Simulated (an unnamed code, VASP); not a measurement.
One calculation of Te2Mo, two programs

```xyz
9
Lattice="3.4959 0.0000 0.0000 -1.7479 3.0275 0.0000 0.0000 0.0000 21.3232" Properties=species:S:1:pos:R:3 pbc="T T T"
Te    0.0000    0.0000   19.5057
Te    0.0000    2.0184   12.6561
Te    0.0000    2.0184    5.0306
Te    0.0000    2.0184   16.2926
Te    0.0000    2.0184    8.6671
Te    0.0000    0.0000    1.8175
Mo    0.0000    0.0000   14.4737
Mo    0.0000    0.0000    6.8495
Mo    0.0000    2.0184    0.0000
```

Alike in both runs: functional PBE; dispersion D3(BJ); k mesh 9 × 9 × 1; occupations gaussian, width 0.02 eV; no spin polarisation.

The unnamed code relaxed the structure, and its values are those at the end. VASP's run is a single point on that final structure, the one shown.

```csv
,VASP,unnamed code
version,VASP 6.6.1,unnamed code
potentials or method,"VASP PAW PBE potentials, release 64 (Te, Mo_sv)","scalar-relativistic, plane waves, PAW"
plane-wave cutoff (eV),500,420
valence electrons in the cell,78,138
```

|  | VASP | unnamed code | unnamed code less VASP |
| --- | --- | --- | --- |
| gap on the k mesh at the Fermi level (eV) | 0.73 | 0.74 | +0.006 |
| least direct gap on the mesh (eV) | 1.14 | 1.14 | 0.000 |
| pressure (GPa) | 0.0 | 0.0 | 0.00 |
| rms of the force components (eV/Å) | 0.007 | 0.000 | -0.0069 |

VASP's potentials hold 78 valence electrons a cell and the unnamed code's 138, so a difference there can come from the potentials and not from the codes. The unnamed code's warnings: relaxed geometry near dispersion switch.

Neither program's run includes spin-orbit coupling.

How long it took:

- unnamed code: 182 s of wall time on 4 threads of an Intel Xeon 6975P-C (Granite Rapids), started by `dft run input.yaml --threads 4 --pin off --max-ram 10240MiB --backend cpu --events-out ev --progress --plain --runs-dir out`.

Each run was timed once on a shared host, so it is rough. The unnamed code's time covers its whole relaxation, of 34 steps. The unnamed code was a development build. These times show the scale of the cost.
